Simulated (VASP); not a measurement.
A run of VASP 6.6.1:

INCAR

```
  PREC = Accurate
  ENCUT = 400
  EDIFF = 1E-6
  ISMEAR = 0
  SIGMA = 0.02
  LREAL = False
  LASPH = True
  NELM = 120
  ALGO = Normal
  ISIF = 2
  LWAVE = False
  LCHARG = True
  LDIPOL = True
  IDIPOL = 3
  DIPOL = 0.5 0.5 0.500
  GGA = PE
  IVDW = 12
  LELF = True
  LVHAR = True
  LVACPOTAV = True
  NBANDS = 20
  GGA_COMPAT = False
  NELMDL = -8
```

The input KPOINTS:

```
regular mesh
0
Gamma
  12 12 1
```

Contents of POSCAR:

```
WSeS
1.0
    3.2220000000      0.0000000000      0.0000000000
   -1.6110000000      2.7903338510      0.0000000000
    0.0000000000      0.0000000000     32.0000000000
W S Se
1 1 1
Direct
    0.0000000000      0.0000000000      0.5019759505
    0.3333333333      0.6666666667      0.5526930488
    0.3333333333      0.6666666667      0.4454742988
```

Potentials or basis: VASP PAW PBE potentials, release 64 (W_sv, S, Se).

Command:

```sh
$ cat potpaw_PBE.64/W_sv/POTCAR potpaw_PBE.64/S/POTCAR potpaw_PBE.64/Se/POTCAR > POTCAR
$ mpirun -np 1 vasp_std > vasp.out
```

Hardware: 1 thread of Intel Xeon 8481C, on a shared host.

How long does it take, and how much memory?

Run time: 100 s on 1 thread of Intel Xeon 8481C (shared host), peak memory 0.39 GiB. Counts: scf iterations 27, k points 19.
